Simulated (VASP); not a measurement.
Write the native input for VASP 6.6.1 that does the following.

| Property | Result |
| --- | --- |
| Task | relaxation of cell and atoms |
| Functional | HSE06 |
| Potentials or basis | VASP PAW PBE potentials, release 64 (Ir) |
| Cutoff | 600 eV |
| k mesh | 6 × 6 × 6 |
| Occupations | fermi-dirac, width 0.05 eV |
| Spin | no spin polarisation |
| Dipole correction | no |
| Grid for exact exchange (PRECFOCK) | Normal |
| Further INCAR settings | ALGO = Normal; EDIFF = 1e-07; IBRION = 2; EDIFFG = -0.01; NSW = 60; ISIF = 3 |
| Share of exact exchange | 0.25 |
| Screening parameter | 0.2079 1/Å |

Crystal: Ir.

```
CELL_PARAMETERS angstrom
0.00000 1.91560 1.91560
1.91560 0.00000 1.91560
1.91560 1.91560 0.00000
ATOMIC_POSITIONS crystal
Ir 0.00000 0.00000 0.00000
```

The input as run:

POSCAR

```
Ir
1.0
    0.0000000000      1.9156000000      1.9156000000
    1.9156000000      0.0000000000      1.9156000000
    1.9156000000      1.9156000000      0.0000000000
Ir
1
Direct
    0.0000000000      0.0000000000      0.0000000000
```

INCAR.step1

```
SYSTEM = Ir
  PREC = Accurate
  ENCUT = 600
  EDIFF = 1E-5
  ISMEAR = -1
  SIGMA = 0.05
  LREAL = .False.
  LASPH = .True.
  NELM = 100
  ALGO = Normal
  LWAVE = .True.
  LCHARG = .False.
  GGA = PE
  NBANDS = 10
```

INCAR.step2

```
SYSTEM = Ir
  PREC = Accurate
  ENCUT = 600
  EDIFF = 1E-7
  ISMEAR = -1
  SIGMA = 0.05
  LREAL = .False.
  LASPH = .True.
  NELM = 100
  ALGO = Normal
  ISIF = 3
  LWAVE = .False.
  LCHARG = .False.
  GGA = PE
  LHFCALC = .True.
  HFSCREEN = 0.2079
  PRECFOCK = Normal
  IBRION = 2
  NSW = 60
  EDIFFG = -0.01
  ISTART = 1
```

KPOINTS

```
regular mesh
0
Gamma
  6 6 6
  0 0 0
```

Potentials or basis: VASP PAW PBE potentials, release 64 (Ir).

Run with:

```console
$ cat potpaw_PBE.64/Ir/POTCAR > POTCAR
$ cp INCAR.step1 INCAR
$ mpirun -np 1 vasp_std > vasp.out
$ cp INCAR.step2 INCAR
$ mpirun -np 1 vasp_std > vasp.out
```

Results of the run:

```yaml
Relaxed_volume: 14.09 Å³/atom
Relaxed_cell: a = 2.711 Å, b = 2.711 Å, c = 2.711 Å, α = 60.00°, β = 60.00°, γ = 60.00°
Space_group_after_relaxing_to_0.1_Å: Fm-3m (No. 225)
Energy_gained_by_relaxing: 0.1 meV/atom
Ionic_steps: 3
Pressure_after_relaxing: 0.0 GPa
Band_gap_on_the_k_mesh: zero (an odd number of electrons rules out a gap without spin polarisation)
```

Caveat: the k points lie up to 0.47 Å⁻¹ apart in the final cell, too coarse for converged energies and pressures of a metal; the PAW data sets were made with another functional, which shifts forces and pressure a little; spin-orbit coupling is left out, which moves the levels of the heavy elements.

Wall time 17 min on 1 thread of Intel(R) Xeon(R) 6975P-C (Granite Rapids) (shared host), peak memory 0.27 GiB.
